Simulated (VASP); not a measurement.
# TiO (P-6m2) in VASP: further runs

The runs below take TiO through single point, with PBEsol.

Program: VASP 6.6.1. These are calculated values, not measurements. Logs are shortened: lines on timing, memory, paths and dates and some standing lists are left out, and cuts for length are marked.

### Step 1. The cell of the first run

Symmetry: P-6m2, No. 187, hexagonal system. The conventional cell has a = 2.696 Å, b = 2.696 Å, c = 3.017 Å, α = 90.00°, β = 90.00°, γ = 120.00°. Within 2.9 Å of Ti (site symmetry -6m2) lie 6 O at 2.17 Å and 6 Ti at 2.70 Å. O (site symmetry -6m2) has 6 Ti at 2.17 Å and 6 O at 2.70 Å within 2.9 Å.

### Step 2. Single point, PBEsol

Contents of INCAR:

```
SYSTEM = TiO
ALGO     = Normal         ! electronic algorithm
EDIFF    = 1E-6           ! SCF threshold, eV
ENCUT    = 520            ! plane-wave cutoff, eV
GGA      = PS             ! functional
ISIF     = 2              ! what is computed and relaxed
ISMEAR   = 0              ! smearing method
LASPH    = .TRUE.         ! aspherical terms in the spheres
LCHARG   = .FALSE.        ! write CHGCAR
LREAL    = .FALSE.        ! projectors in reciprocal space
LWAVE    = .FALSE.        ! write WAVECAR
NBANDS   = 16             ! bands
NELM     = 60             ! most SCF steps
PREC     = Accurate       ! precision mode
SIGMA    = 0.15           ! smearing width, eV
```

Contents of KPOINTS:

```
k-points
0
G
  18 18 16
  0 0 0
```

Contents of POSCAR:

```
TiO
1.0
    2.6956000000      0.0000000000      0.0000000000
   -1.3478000000      2.3344580784      0.0000000000
    0.0000000000      0.0000000000      3.0173000000
Ti O
1 1
Direct
    0.6666666667      0.3333333333      0.0000000000
    0.0000000000      0.0000000000      0.5000000000
```

Potentials or basis: VASP PAW PBE potentials, release 64 (Ti_sv, O).

Started as:

```bash
> cat potpaw_PBE.64/Ti_sv/POTCAR potpaw_PBE.64/O/POTCAR > POTCAR
> mpirun -np 1 vasp_std > vasp.out
```

OUTCAR:

```text
SYSTEM = TiO
   EDIFF = 1E-6
   ENCUT = 520
   GGA = PS
   ISIF = 2
   ISMEAR = 0
   LASPH = .TRUE.
   LREAL = .FALSE.
   NELM = 60
   PREC = Accurate

 ion  position               nearest neighbor table
   1  0.667  0.333  0.000-   2 2.17   2 2.17   2 2.17   2 2.17   2 2.17   2 2.17
   2  0.000  0.000  0.500-   1 2.17   1 2.17   1 2.17   1 2.17   1 2.17   1 2.17

  LATTYP: Found a hexagonal cell.
 ALAT       =     2.6956000000
 C/A-ratio  =     1.1193426324

  Lattice vectors:

 A1 = (   2.6956000000,   0.0000000000,   0.0000000000)
 A2 = (  -1.3478000000,   2.3344580784,   0.0000000000)
 A3 = (   0.0000000000,   0.0000000000,   3.0173000000)

Analysis of symmetry for initial positions (statically):
=====================================================================
 Subroutine PRICEL returns:
 Original cell was already a primitive cell.

 Routine SETGRP: Setting up the symmetry group for a
 hexagonal supercell.

 Subroutine GETGRP returns: Found 12 space group operations
 (whereof 12 operations were pure point group operations)
 out of a pool of 24 trial point group operations.

The static configuration has the point symmetry D_3h.

Analysis of symmetry for dynamics (positions and initial velocities):
=====================================================================
 Subroutine PRICEL returns:
 Original cell was already a primitive cell.

 Routine SETGRP: Setting up the symmetry group for a
 hexagonal supercell.

 Subroutine GETGRP returns: Found 12 space group operations
 (whereof 12 operations were pure point group operations)
 out of a pool of 24 trial point group operations.

The dynamic configuration has the point symmetry D_3h.

 Subroutine INISYM returns: Found 12 space group operations
 (whereof 12 operations are pure point group operations),
 and found     1 'primitive' translations

----------------------------------------------------------------------------------------

                                     Primitive cell

  volume of cell :      18.9872

  direct lattice vectors                    reciprocal lattice vectors
     2.695600000  0.000000000  0.000000000     0.370974922  0.214182471  0.000000000
    -1.347800000  2.334458078  0.000000000     0.000000000  0.428364942  0.000000000
     0.000000000  0.000000000  3.017300000     0.000000000  0.000000000  0.331422132

  length of vectors
     2.695600000  2.695600000  3.017300000     0.428364942  0.428364942  0.331422132
[... 80 lines left out ...]
   NELM   =     60;   NELMIN=  2; NELMDL= -5     # of ELM steps
   EDIFF  = 0.1E-05   stopping-criterion for ELM
   LREAL  =      F    real-space projection
   EDIFFG = 0.1E-04   stopping-criterion for IOM
   NSW    =      0    number of steps for IOM
   IBRION =     -1    ionic relax: 0-MD 1-quasi-New 2-CG
   NFREE  =      0    steps in history (QN), initial steepest desc. (CG)
   ISIF   =      2    stress and relaxation
   ISYM   =      2    0-nonsym 1-usesym 2-fastsym
   POTIM  = 0.5000    time-step for ionic-motion
   TEBEG  =    0.0;   TEEND  =   0.0 temperature during run
   PSTRESS=    0.0 pullay stress
   NELECT =      18.0000    total number of electrons
   NUPDOWN=      -1.0000    fix difference up-down
   EMIN   =  10.00;   EMAX   =-10.00  energy-range for DOS
   EFERMI =   0.00;   METHOD = LEGACY
   ISMEAR =     0;   SIGMA  =   0.15  broadening in eV -4-tet -1-fermi 0-gaus
   EFERMI_NEDOS =   21; number of points for ismear=-14 and -15
   IALGO  =     38    algorithm
   IMIX   =      4    mixing-type and parameters
     AMIX     =   0.40;   BMIX     =  1.00
     AMIX_MAG =   1.60;   BMIX_MAG =  1.00
  volume/ion in A,a.u.               =       9.49        64.07
  Fermi-wavevector in a.u.,A,eV,Ry     =   1.608221  3.039097 35.189754  2.586374
  Thomas-Fermi vector in A             =   2.704125
   LORBIT       =      0    0 simple, 1 ext, 2 COOP (PROOUT), +10 PAW based schemes
   GGA     = PS    functional components
   LHFCALC =     F    Hartree Fock is set to
   AEXX    =    0.0000 exact exchange contribution
   IVDW    =     0    specifies the selected vdW correction
   LEPSILON=     F    determine dielectric tensor
   LRPA    =     F    only Hartree local field effects (RPA)
 non-spin polarized calculation
 Gauss-broadening in eV      SIGMA  =   0.15
  energy-cutoff  :      520.00
  volume of cell :       18.99
 maximum number of plane-waves:       528
 NGX is ok and might be reduce to    20
   NGX =  9   NGY =  9   NGZ = 11

 number of electron      18.0000005 magnetization

 Free energy of the ion-electron system (eV)
  ---------------------------------------------------
  ext. energy  EPLUGINS =         0.00000000
  ---------------------------------------------------
  free energy    TOTEN  =       -18.56721429 eV

  energy without entropy =      -18.56682934  energy(sigma->0) =      -18.56702181

 E-fermi :  11.1650     XC(G=0): -13.2174

 val. band max:       11.0432273328   @ k =   0.0000   0.0000   0.5000
 cond. band min:      11.2716194533   @ k =   0.3333   0.3333   0.0000
 fundamental gap:      0.2283921205
 Fermi energy:        11.1650343010

 k-point     1 :       0.0000    0.0000    0.0000
  band No.  band energies     occupation
      1     -46.2385      2.00000
      2     -22.6093      2.00000
      3     -21.9735      2.00000
      4     -21.9735      2.00000
      5     -10.3199      2.00000
      6       5.5715      2.00000
[... 433 lines left out ...]
      3     -22.4208      2.00000
      4     -22.2975      2.00000
      5      -8.7394      2.00000
      6       2.7385      2.00000
[... 8 lines left out ...]
     15      24.1702      0.00000
     16      26.4683      0.00000

 [... further k-points ...]

------------------------ aborting loop because EDIFF is reached ----------------------------------------

  FORCE on cell =-STRESS in cart. coord.  units (eV):
  Direction    XX          YY          ZZ          XY          YZ          ZX
  --------------------------------------------------------------------------------------
  -------------------------------------------------------------------------------------
  Total        1.5364905      1.5364905     -4.0694664      0.0000000      0.0000000     -0.0000000
  in kB      129.6523666    129.6523666   -343.3903065      0.0000000      0.0000000     -0.0000000
  external PRESSURE =     -28.0285245 kB  Pullay stress =       0.0000000 kB

 VOLUME and BASIS-vectors are now :
 -----------------------------------------------------------------------------
  energy-cutoff  :      520.00
  volume of cell :       18.99
      direct lattice vectors                 reciprocal lattice vectors
     2.695600000  0.000000000  0.000000000     0.370974922  0.214182471  0.000000000
    -1.347800000  2.334458078  0.000000000     0.000000000  0.428364942  0.000000000
     0.000000000  0.000000000  3.017300000     0.000000000  0.000000000  0.331422132

 POSITION                                       TOTAL-FORCE (eV/Angst)
 -----------------------------------------------------------------------------------
      1.34780      0.77815      0.00000        -0.000000      0.000000      0.000000
      0.00000      0.00000      1.50865         0.000000     -0.000000      0.000000
 -----------------------------------------------------------------------------------
    total drift:                               -0.000000      0.000000      0.000000

  FREE ENERGIE OF THE ION-ELECTRON SYSTEM (eV)
  ---------------------------------------------------
  free  energy   TOTEN  =       -18.5672142857 eV

  energy  without entropy=      -18.5668293403  energy(sigma->0) =      -18.56702181
```

OSZICAR:

```text
N       E                     dE             d eps       ncg     rms          rms(c)
DAV:   1     0.158176348419E+03    0.15818E+03   -0.97095E+03 10704   0.144E+03
DAV:   2    -0.899410365821E+01   -0.16717E+03   -0.15916E+03 11336   0.372E+02
DAV:   3    -0.210326542999E+02   -0.12039E+02   -0.11956E+02 18096   0.946E+01
DAV:   4    -0.212832769076E+02   -0.25062E+00   -0.25050E+00 11832   0.119E+01
DAV:   5    -0.212875221208E+02   -0.42452E-02   -0.42451E-02 13480   0.134E+00    0.147E+01
DAV:   6    -0.187470754682E+02    0.25404E+01   -0.80538E+00 15808   0.410E+01    0.554E+00
DAV:   7    -0.185869282444E+02    0.16015E+00   -0.60896E-01 12640   0.945E+00    0.369E+00
DAV:   8    -0.185754191991E+02    0.11509E-01   -0.24713E-01 14528   0.590E+00    0.940E-01
DAV:   9    -0.185665352096E+02    0.88840E-02   -0.45301E-02 11816   0.303E+00    0.486E-01
DAV:  10    -0.185673646929E+02   -0.82948E-03   -0.29112E-03 12584   0.667E-01    0.106E-01
DAV:  11    -0.185672082189E+02    0.15647E-03   -0.45359E-04 12792   0.253E-01    0.326E-02
DAV:  12    -0.185672158323E+02   -0.76134E-05   -0.29298E-05 12784   0.544E-02    0.129E-02
DAV:  13    -0.185672142914E+02    0.15409E-05   -0.35566E-06 13488   0.167E-02    0.508E-03
DAV:  14    -0.185672142857E+02    0.56866E-08   -0.60042E-07  8456   0.100E-02
   1 F= -.18567214E+02 E0= -.18567022E+02  d E =-.384945E-03
```

Run time: 3.1 min. Hardware: 1 thread of AMD EPYC 7R13, shared host; peak memory 0.18 GiB.

What came out:

| Property | Result |
| --- | --- |
| Free energy | -18.5672 eV |
| Pressure | -2.8 GPa |

Stress tensor (GPa, compression positive):
```
 12.97   0.00   0.00
  0.00  12.97   0.00
  0.00   0.00 -34.34
```

Levels at points of the mesh, in eV from the Fermi level:
```tsv
k point	band 7	band 8	band 9	band 10	band 11	band 12
(0.00, 0.00, 0.00)	-4.54	-4.54	-3.14	1.50	1.50	2.34
(0.50, 0.00, 0.00)	-6.75	-4.53	-2.53	1.69	2.71	2.75
(0.00, 0.00, 0.50)	-4.23	-4.23	-0.12	0.13	0.13	2.49
(0.50, 0.00, 0.50)	-7.48	-5.69	-1.08	1.81	2.89	3.54
```

Caveat: the PAW data sets were made with another functional, which shifts forces and pressure a little; semilocal functionals often make such compounds metallic where correlation or magnetic order opens a gap, which also shifts bond lengths.

### Step 3. Single point, PBEsol

Contents of INCAR:

```
SYSTEM = TiO
ALGO = Normal
EDIFF = 1E-7
ENCUT = 520
GGA = PS
ISIF = 2
ISMEAR = 0
LASPH = .True.
LCHARG = .True.
LELF = .True.
LREAL = .False.
LVHAR = .True.
LWAVE = .False.
NBANDS = 16
NELM = 60
PREC = Accurate
SIGMA = 0.15
```

Contents of KPOINTS:

```
k-points
0
Gamma
  18 18 16
  0 0 0
```

Contents of POSCAR:

```
TiO
1.0
    2.6492000000      0.0000000000      0.0000000000
   -1.3246000000      2.2942744997      0.0000000000
    0.0000000000      0.0000000000      3.1290000000
Ti O
1 1
Direct
    0.6666666667      0.3333333333      0.0000000000
    0.0000000000      0.0000000000      0.5000000000
```

Potentials or basis: VASP PAW PBE potentials, release 64 (Ti_sv, O).

Started as:

```bash
> cat potpaw_PBE.64/Ti_sv/POTCAR potpaw_PBE.64/O/POTCAR > POTCAR
> mpirun -np 1 vasp_std > vasp.out
```

It took 3.6 min on 1 thread of AMD EPYC 7R13, shared host; peak memory 0.18 GiB.

It converged, with:

```
Free energy : -18.3135 eV
Pressure    : -3.1 GPa
```

Stress tensor (GPa, compression positive):
```
 21.00   0.00   0.00
  0.00  21.00   0.00
  0.00   0.00 -51.27
```

Levels at points of the mesh, in eV from the Fermi level:
| k point | band 6 | band 7 | band 8 | band 9 | band 10 | band 11 | band 12 | band 13 |
| --- | --- | --- | --- | --- | --- | --- | --- | --- |
| (0.00, 0.00, 0.00) | -5.48 | -3.80 | -3.80 | -3.17 | 1.47 | 1.47 | 2.55 | 2.55 |
| (0.50, 0.00, 0.00) | -8.30 | -6.61 | -3.90 | -2.52 | 1.84 | 2.70 | 3.13 | 3.90 |
| (0.00, 0.00, 0.50) | -8.66 | -3.49 | -3.49 | -0.51 | 0.25 | 0.25 | 2.80 | 2.80 |
| (0.50, 0.00, 0.50) | -7.46 | -7.03 | -4.99 | -1.18 | 1.75 | 2.86 | 3.84 | 3.87 |

Caveat: the PAW data sets were made with another functional, which shifts forces and pressure a little; semilocal functionals often make such compounds metallic where correlation or magnetic order opens a gap, which also shifts bond lengths.

### Step 4. Single point, PBEsol

This run uses another cell than the first one, of 9.54 Å³/atom, 1.005 times its volume.

Contents of INCAR:

```
SYSTEM = TiO
  PREC = Accurate
  ENCUT = 520
  EDIFF = 1E-6
  ISMEAR = 0
  SIGMA = 0.15
  LREAL = .FALSE.
  LASPH = .TRUE.
  NELM = 80
  ALGO = Normal
  ISIF = 2
  LWAVE = .FALSE.
  LCHARG = .FALSE.
  GGA = PS
  NBANDS = 16
```

Contents of KPOINTS:

```
regular mesh
0
G
  18 18 16
  0 0 0
```

Contents of POSCAR:

```
TiO
1.0
    2.9280000000      0.0000000000      0.0000000000
   -1.4640000000      2.5357223823      0.0000000000
    0.0000000000      0.0000000000      2.5703000000
Ti O
1 1
Direct
    0.6666666667      0.3333333333      0.0000000000
    0.0000000000      0.0000000000      0.5000000000
```

Started as:

```bash
> cat potpaw_PBE.64/Ti_sv/POTCAR potpaw_PBE.64/O/POTCAR > POTCAR
> mpirun -np 1 vasp_std > vasp.out
```

Run time: 3.4 min. Hardware: 1 thread of AMD EPYC 7R13, shared host; peak memory 0.18 GiB.

Results (log left out):

- Free energy: -18.4782 eV
- Pressure: 2.3 GPa
- Band gap on the k mesh: zero (band 9 reaches 11.60 eV, above the bottom of band 10 at 11.06 eV)

Stress tensor (GPa, compression positive):
```
-16.55   0.00   0.00
  0.00 -16.55   0.00
  0.00   0.00  39.97
```

Levels at points of the mesh, in eV from the Fermi level:
```tsv
k point	band 7	band 8	band 9	band 10	band 11	band 12
(0.00, 0.00, 0.00)	-6.60	-4.69	-2.91	0.94	2.19	2.19
(0.50, 0.00, 0.00)	-6.02	-5.63	-2.57	1.28	2.06	2.59
(0.00, 0.00, 0.50)	-6.06	-6.06	0.11	0.11	1.36	1.36
(0.50, 0.00, 0.50)	-7.80	-7.31	-0.20	1.61	2.64	3.40
```

Caveat: the PAW data sets were made with another functional, which shifts forces and pressure a little; semilocal functionals often make such compounds metallic where correlation or magnetic order opens a gap, which also shifts bond lengths.

### Step 5. Summary

| cell | pressure (GPa) |
| --- | --- |
| a = 2.696, b = 2.696, c = 3.017 Å, angles 90.0, 90.0, 120.0°, 2 atoms | -2.8 |
| a = 2.649, b = 2.649, c = 3.129 Å, angles 90.0, 90.0, 120.0°, 2 atoms | -3.1 |
| a = 2.928, b = 2.928, c = 2.570 Å, angles 90.0, 90.0, 120.0°, 2 atoms | 2.3 |

Alike in all rows: task single point; level PBEsol; potentials or basis VASP PAW PBE potentials, release 64 (Ti_sv, O); no spin polarisation; k mesh 18 × 18 × 16; cutoff (eV) 520; smearing gaussian 0.15 eV.

Caveats: the PAW data sets were made with another functional, which shifts forces and pressure a little; semilocal functionals often make such compounds metallic where correlation or magnetic order opens a gap, which also shifts bond lengths.

Total energies depend on the potentials used, so only differences within one code and one set of settings carry meaning.
